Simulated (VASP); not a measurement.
Here is a VASP 6.6.1 calculation.

INCAR

```
ALGO = Normal
EDIFF = 1E-6
ENCUT = 520
GGA = PE
ISIF = 2
ISMEAR = -1
LASPH = T
LCHARG = T
LELF = T
LREAL = Auto
LVHAR = T
LWAVE = F
NBANDS = 86
NELM = 100
PREC = Accurate
SIGMA = 0.052
```

File KPOINTS:

```
k-points
0
Gamma
  3 3 3
```

The input POSCAR:

```
GaAs
1.0
    7.5275490000      0.0000000000      0.0000000000
   -3.7637750000      6.5190490000      0.0000000000
    0.0000000000      0.0000000000      6.3864210000
Ga As
8 8
Direct
    0.0093424571      0.0133798657     -0.0210161529
    0.0146566461      0.0032059891      0.4949023874
   -0.0051623179      0.4954827000     -0.0008049892
   -0.0017246855      0.5121449463      0.4954045466
    0.5180354222     -0.0036370336     -0.0178184307
    0.4987165265     -0.0041792906      0.4855841793
    0.5033245970      0.4869535418      0.0191363833
    0.5060484690      0.5027385129      0.5076824719
    0.1405165894      0.3225619258      0.2671779703
    0.3472968096      0.1680251215      0.7577889087
    0.1622462629      0.8406827438      0.2574183569
    0.3415908315      0.6697062716      0.7527751459
    0.6550362803      0.3149916499      0.2649145742
    0.8210626204      0.1498830581      0.7308382896
    0.6746435849      0.8310118546      0.2723982650
    0.8437969304      0.6790062477      0.7425713087
```

Potentials or basis: VASP PAW PBE potentials, release 64 (Ga_d, As).

Command:

```console
$ cat potpaw_PBE.64/Ga_d/POTCAR potpaw_PBE.64/As/POTCAR > POTCAR
$ mpirun -np 1 vasp_std > vasp.out
```

(1) Predict the pressure.

(2) Predict the band gap on the k mesh.

(3) Estimate the largest force.

## Answers

(1) 2.1 GPa.

(2) zero (band 72 reaches 5.60 eV, above the bottom of band 73 at 4.66 eV).

(3) 0.738 eV/Å.

Timing: the PBE single point behind this (16 atoms in its input) took 7.2 min of wall time on one MPI rank of Intel Xeon Platinum 8559C (Emerald Rapids). The host was shared, so the time is rough.
